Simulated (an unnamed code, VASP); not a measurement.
## Two plane-wave programs on Cs4Au

```xyz
5
Lattice="-4.5465 4.5465 4.5465 4.5465 -4.5465 4.5465 4.5465 4.5465 -4.5465" Properties=species:S:1:pos:R:3 pbc="T T T"
Cs    2.2733    2.2733   -2.2733
Cs   -2.2733    2.2733    2.2733
Cs    2.2733   -2.2733    2.2733
Cs    2.2733    2.2733    2.2733
Au    0.0000    0.0000    0.0000
```

Change from the starting cell: species swapped into the Hg4Pt type (Im-3m, No. 229).

Alike in both runs: functional PBE; k mesh 4 × 4 × 4; occupations gaussian, width 0.1 eV; no spin polarisation.

The unnamed code relaxed the structure, and its values are those at the end. VASP's run is a single point on that final structure, the one shown.

|  | VASP | unnamed code |
| --- | --- | --- |
| version | VASP 6.6.1 | unnamed code |
| potentials or method | VASP PAW PBE potentials, release 64 (Cs_sv, Au) | scalar-relativistic, plane waves, PAW |
| plane-wave cutoff (eV) | 520 | 420 |
| valence electrons in the cell | 47 | 55 |

```csv
,VASP,unnamed code,unnamed code less VASP
gap on the k mesh at the Fermi level (eV),none,none,-
pressure (GPa),0.2,0.2,0.00
```

A gap of «none» marks a metal or a gap that the smearing closes. With one functional, cell and mesh, what is left measures potentials, basis and numerics. VASP's potentials hold 47 valence electrons a cell and the unnamed code's 55, so a difference there can come from the potentials and not from the codes.

Spin-orbit coupling is off throughout.

Cost of the runs:

- unnamed code: 40 s of wall time on 1 thread of an Arm Neoverse V1, started by `dft run input.yaml --threads 1 --pin off --max-ram 2048MiB --backend cpu --events-out ev --progress --plain --runs-dir out`.

Each time is that of a single run on a host shared with other jobs, which can slow it. The unnamed code's time covers its whole relaxation, of 7 steps. The unnamed code was a development build. These times show the scale of the cost.
